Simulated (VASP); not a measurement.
# ZnSe in VASP: a series of runs, part 2 of 2

VASP 6.6.1. The steps go on from the part before.

## 3. Single point, PBE

The input, INCAR:

```
SYSTEM = ZnSe
PREC = Accurate
ENCUT = 500
EDIFF = 1E-6
ISMEAR = 0
SIGMA = 0.01
LREAL = .FALSE.
LASPH = .TRUE.
NELM = 120
ALGO = Normal
ISIF = 2
LWAVE = .FALSE.
LCHARG = .FALSE.
GGA = PE
NBANDS = 16
GGA_COMPAT = .FALSE.
```

The input, KPOINTS:

```
regular mesh
0
G
  4 4 4
  0 0 0
```

The input, POSCAR:

```
ZnSe
1.0
    0.0000000000      2.8338000000      2.8338000000
    2.8338000000      0.0000000000      2.8338000000
    2.8338000000      2.8338000000      0.0000000000
Zn Se
1 1
Direct
    0.0017859799      0.0190274734     -0.0116347608
    0.2401543755      0.2722090473      0.2436431741
```

Potentials or basis: VASP PAW PBE potentials, release 64 (Zn, Se).

Started as:

```bash
$ cat potpaw_PBE.64/Zn/POTCAR potpaw_PBE.64/Se/POTCAR > POTCAR
$ mpirun -np 1 vasp_std > vasp.out
```

OUTCAR:

```text
SYSTEM = ZnSe
   PREC = Accurate
   ENCUT = 500
   EDIFF = 1E-6
   ISMEAR = 0
   LREAL = .FALSE.
   LASPH = .TRUE.
   NELM = 120
   ISIF = 2
   GGA = PE

 ion  position               nearest neighbor table
   1  0.002  0.019  0.988-   2 2.44   2 2.44   2 2.44   2 2.49
   2  0.240  0.272  0.244-   1 2.44   1 2.44   1 2.44   1 2.49

  LATTYP: Found a face centered cubic cell.
 ALAT       =     5.6676000000

  Lattice vectors:

 A1 = (   0.0000000000,   2.8338000000,   2.8338000000)
 A2 = (   2.8338000000,   0.0000000000,   2.8338000000)
 A3 = (   2.8338000000,   2.8338000000,   0.0000000000)

Analysis of symmetry for initial positions (statically):
=====================================================================
 Subroutine PRICEL returns:
 Original cell was already a primitive cell.

 Routine SETGRP: Setting up the symmetry group for a
 face centered cubic supercell.

 Subroutine GETGRP returns: Found  2 space group operations
 (whereof  1 operations were pure point group operations)
 out of a pool of 48 trial point group operations.

The static configuration has the point symmetry C_1 .
 The point group associated with its full space group is C_1h.

Analysis of symmetry for dynamics (positions and initial velocities):
=====================================================================
 Subroutine PRICEL returns:
 Original cell was already a primitive cell.

 Routine SETGRP: Setting up the symmetry group for a
 face centered cubic supercell.

 Subroutine GETGRP returns: Found  2 space group operations
 (whereof  1 operations were pure point group operations)
 out of a pool of 48 trial point group operations.

The dynamic configuration has the point symmetry C_1 .
 The point group associated with its full space group is C_1h.

 Subroutine INISYM returns: Found  2 space group operations
 (whereof  1 operations are pure point group operations),
 and found     1 'primitive' translations

[... 113 lines left out ...]
     AMIX_MAG =   1.60;   BMIX_MAG =  1.00
  volume/ion in A,a.u.               =      22.76       153.57
  Fermi-wavevector in a.u.,A,eV,Ry     =   1.201673  2.270834 19.647073  1.444019
  Thomas-Fermi vector in A             =   2.337476
   LORBIT       =      0    0 simple, 1 ext, 2 COOP (PROOUT), +10 PAW based schemes
   GGA     = PE    functional components
   LHFCALC =     F    Hartree Fock is set to
   AEXX    =    0.0000 exact exchange contribution
   IVDW    =     0    specifies the selected vdW correction
   LEPSILON=     F    determine dielectric tensor
   LRPA    =     F    only Hartree local field effects (RPA)
 non-spin polarized calculation
 Gauss-broadening in eV      SIGMA  =   0.01
  energy-cutoff  :      500.00
  volume of cell :       45.51
 maximum number of plane-waves:      1174
 NGX is ok and might be reduce to    30
   NGX = 15   NGY = 15   NGZ = 15

 number of electron      17.9999997 magnetization

 Free energy of the ion-electron system (eV)
  ---------------------------------------------------
  ext. energy  EPLUGINS =         0.00000000
  ---------------------------------------------------
  free energy    TOTEN  =        -5.94904447 eV

  energy without entropy =       -5.94904447  energy(sigma->0) =       -5.94904447

 E-fermi :   1.7326     XC(G=0):  -9.3072

 val. band max:        1.6908005907   @ k =   0.0000   0.0000   0.0000
 cond. band min:       2.9225513170   @ k =   0.0000   0.0000   0.0000
 fundamental gap:      1.2317507263
 Fermi energy:         1.7325841675

 k-point     1 :       0.0000    0.0000    0.0000
  band No.  band energies     occupation
      1     -11.6117      2.00000
      2      -4.9479      2.00000
      3      -4.9436      2.00000
      4      -4.9098      2.00000
      5      -4.5670      2.00000
      6      -4.5669      2.00000
[... 433 lines left out ...]
      3      -4.7300      2.00000
      4      -4.6017      2.00000
      5      -4.5933      2.00000
      6      -4.2652      2.00000
[... 8 lines left out ...]
     15      15.3948      0.00000
     16      15.7337      0.00000

------------------------ aborting loop because EDIFF is reached ----------------------------------------

  FORCE on cell =-STRESS in cart. coord.  units (eV):
  Direction    XX          YY          ZZ          XY          YZ          ZX
  --------------------------------------------------------------------------------------
  -------------------------------------------------------------------------------------
  Total        0.7718107      0.7738364      0.7718107      0.1297355     -0.1297356      0.0924962
  in kB       27.1696360     27.2409455     27.1696360      4.5670081     -4.5670135      3.2560933
  external PRESSURE =      27.1934058 kB  Pullay stress =       0.0000000 kB

 VOLUME and BASIS-vectors are now :
 -----------------------------------------------------------------------------
  energy-cutoff  :      500.00
  volume of cell :       45.51
      direct lattice vectors                 reciprocal lattice vectors
     0.000000000  2.833800000  2.833800000    -0.176441527  0.176441527  0.176441527
     2.833800000  0.000000000  2.833800000     0.176441527 -0.176441527  0.176441527
     2.833800000  2.833800000  0.000000000     0.176441527  0.176441527 -0.176441527

 POSITION                                       TOTAL-FORCE (eV/Angst)
 -----------------------------------------------------------------------------------
      2.85475      2.80589      0.05898         0.127807     -0.090969     -0.127807
      1.46182      1.37099      1.45194        -0.127807      0.090969      0.127807
 -----------------------------------------------------------------------------------
    total drift:                               -0.004079     -0.000187     -0.004141

  FREE ENERGIE OF THE ION-ELECTRON SYSTEM (eV)
  ---------------------------------------------------
  free  energy   TOTEN  =        -5.9490444699 eV

  energy  without entropy=       -5.9490444699  energy(sigma->0) =       -5.94904447
```

OSZICAR:

```text
N       E                     dE             d eps       ncg     rms          rms(c)
DAV:   1     0.857955310543E+02    0.85796E+02   -0.86139E+03   768   0.125E+03
DAV:   2    -0.864002414960E+00   -0.86660E+02   -0.81248E+02   880   0.249E+02
DAV:   3    -0.621228801152E+01   -0.53483E+01   -0.53329E+01   944   0.604E+01
DAV:   4    -0.625428871514E+01   -0.42001E-01   -0.41996E-01   944   0.580E+00
DAV:   5    -0.625448335953E+01   -0.19464E-03   -0.19464E-03   960   0.350E-01    0.477E+00
DAV:   6    -0.596980836694E+01    0.28467E+00   -0.54398E-01  1176   0.239E+01    0.365E+00
DAV:   7    -0.594847764473E+01    0.21331E-01   -0.16274E-01   880   0.352E+00    0.155E+00
DAV:   8    -0.594858537443E+01   -0.10773E-03   -0.48603E-03  1040   0.687E-01    0.465E-01
DAV:   9    -0.594892530902E+01   -0.33993E-03   -0.12081E-03   896   0.264E-01    0.691E-02
DAV:  10    -0.594904155674E+01   -0.11625E-03   -0.18364E-04  1008   0.100E-01    0.216E-02
DAV:  11    -0.594904307997E+01   -0.15232E-05   -0.37604E-05   864   0.458E-02    0.547E-03
DAV:  12    -0.594904441424E+01   -0.13343E-05   -0.41161E-06   968   0.125E-02    0.348E-03
DAV:  13    -0.594904446990E+01   -0.55657E-07   -0.57007E-07   736   0.610E-03
   1 F= -.59490445E+01 E0= -.59490445E+01  d E =-.230696E-11
```

Run time: 29 s. Hardware: 1 thread of Intel Xeon 8259CL, shared host; peak memory 0.17 GiB.

Results:

```
Free energy            : -5.9490 eV
Pressure               : 2.7 GPa
Largest force          : 0.202 eV/Å
Band gap on the k mesh : 1.23 eV
```

Forces on the atoms (eV/Å):
```
Zn   0.128 -0.091 -0.128
Se  -0.128  0.091  0.128
```

Caveat: the k points lie up to 0.48 Å⁻¹ apart.

## 4. Single point, PBE

The input, INCAR:

```
SYSTEM = ZnSe
PREC = Accurate ; ENCUT = 500
EDIFF = 1E-6 ; ISMEAR = 0
SIGMA = 0.01 ; LREAL = .False.
LASPH = .True. ; NELM = 120
ALGO = Normal ; ISIF = 2
LWAVE = .False. ; LCHARG = .False.
GGA = PE ; NBANDS = 16
GGA_COMPAT = .False.
```

The input, KPOINTS:

```
regular mesh
0
Gamma
  4 4 4
  0 0 0
```

The input, POSCAR:

```
ZnSe
1.0
    0.0000000000      2.8338000000      2.8338000000
    2.8338000000      0.0000000000      2.8338000000
    2.8338000000      2.8338000000      0.0000000000
Zn Se
1 1
Direct
   -0.0023670268      0.0203915709     -0.0102099491
    0.2443075620      0.2708448644      0.2422183535
```

Started as:

```bash
$ cat potpaw_PBE.64/Zn/POTCAR potpaw_PBE.64/Se/POTCAR > POTCAR
$ mpirun -np 1 vasp_std > vasp.out
```

Wall time 32 s (1 thread of Intel Xeon 8259CL, shared host); peak memory 0.17 GiB.

Results (log left out):

| Quantity | Value |
| --- | --- |
| Free energy | -5.9526 eV |
| Pressure | 2.7 GPa |
| Largest force | 0.066 eV/Å |
| Band gap on the k mesh | 1.26 eV |

Forces in eV/Å, atoms in the order of the input:
```
Zn   0.046 -0.013 -0.046
Se  -0.046  0.013  0.046
```

Stress tensor (GPa, compression positive):
```
 2.68  0.16  0.05
 0.16  2.68 -0.16
 0.05 -0.16  2.68
```

Levels at points of the mesh, in eV from the valence-band top:
```
           k point  band 7  band 8  band 9  band 10  band 11  band 12
(0.00, 0.00, 0.00)   -0.03   -0.02    0.00     1.26     5.75     5.77
(0.50, 0.00, 0.00)   -5.23   -0.89   -0.87     2.49     6.32     6.35
(0.00, 0.50, 0.00)   -5.26   -0.91   -0.87     2.51     6.31     6.38
(0.00, 0.00, 0.50)   -5.27   -0.90   -0.87     2.53     6.33     6.38
(0.50, 0.50, 0.00)   -4.79   -2.21   -2.20     2.95     3.43    10.73
(0.50, 0.00, 0.50)   -4.79   -2.21   -2.20     2.95     3.43    10.73
```

Caveat: the k points lie up to 0.48 Å⁻¹ apart.

## 5. Single point, PBE

The input, INCAR:

```
  ALGO = Normal
  EDIFF = 1E-6
  ENCUT = 500
  GGA = PE
  GGA_COMPAT = F
  ISIF = 2
  ISMEAR = 0
  LASPH = T
  LCHARG = T
  LELF = T
  LREAL = F
  LVHAR = T
  LWAVE = F
  NBANDS = 16
  NELM = 120
  PREC = Accurate
  SIGMA = 0.01
```

The input, KPOINTS:

```
k-points
0
Gamma
  4 4 4
```

The input, POSCAR:

```
ZnSe
1.0
    0.0000000000      2.8338000000      2.8338000000
    2.8338000000      0.0000000000      2.8338000000
    2.8338000000      2.8338000000      0.0000000000
Zn Se
1 1
Direct
   -0.0041701118      0.0206935000     -0.0090107225
    0.2461106983      0.2705428976      0.2410191508
```

Started as:

```bash
$ cat potpaw_PBE.64/Zn/POTCAR potpaw_PBE.64/Se/POTCAR > POTCAR
$ mpirun -np 1 vasp_std > vasp.out
```

Run time: 36 s. Hardware: 1 thread of Intel Xeon 8259CL, shared host; peak memory 0.17 GiB.

The run converged. Its results:

```
Free energy            : -5.9530 eV
Pressure               : 2.7 GPa
Largest force          : 0.006 eV/Å
Band gap on the k mesh : 1.28 eV
```

Forces in eV/Å, atoms in the order of the input:
```
Zn  -0.002  0.005  0.002
Se   0.002 -0.005 -0.002
```

Levels at points of the mesh, in eV from the valence-band top:
| k point | band 6 | band 7 | band 8 | band 9 | band 10 | band 11 | band 12 | band 13 |
| --- | --- | --- | --- | --- | --- | --- | --- | --- |
| (0.00, 0.00, 0.00) | -6.21 | 0.00 | 0.00 | 0.00 | 1.28 | 5.78 | 5.78 | 5.78 |
| (0.50, 0.00, 0.00) | -6.05 | -5.24 | -0.87 | -0.87 | 2.53 | 6.36 | 6.36 | 8.57 |
| (0.00, 0.50, 0.00) | -6.05 | -5.24 | -0.87 | -0.87 | 2.52 | 6.35 | 6.36 | 8.57 |
| (0.00, 0.00, 0.50) | -6.05 | -5.24 | -0.87 | -0.87 | 2.53 | 6.36 | 6.36 | 8.57 |
| (0.50, 0.50, 0.00) | -6.03 | -4.77 | -2.19 | -2.19 | 2.96 | 3.44 | 10.74 | 11.23 |
| (0.50, 0.00, 0.50) | -6.03 | -4.77 | -2.19 | -2.19 | 2.96 | 3.44 | 10.74 | 11.23 |

Caveat: the k points lie up to 0.48 Å⁻¹ apart.

## 6. The runs side by side

| cell | gap on the mesh (eV) | pressure (GPa) | largest force (eV/Å) |
| --- | --- | --- | --- |
| as given, atomic positions A | 1.20 | 2.9 | 0.48 |
| as given, atomic positions B | 1.23 | 2.7 | 0.20 |
| as given, atomic positions C | 1.26 | 2.7 | 0.07 |
| as given, atomic positions D | 1.28 | 2.7 | 0.01 |

Alike in all rows: task single point; level PBE; potentials or basis VASP PAW PBE potentials, release 64 (Zn, Se); no spin polarisation; k mesh 4 × 4 × 4; cutoff (eV) 500; smearing gaussian 0.01 eV.

Caveats: all runs use coarse meshes.

Total energies depend on the potentials used, so only differences within one code and one set of settings carry meaning.
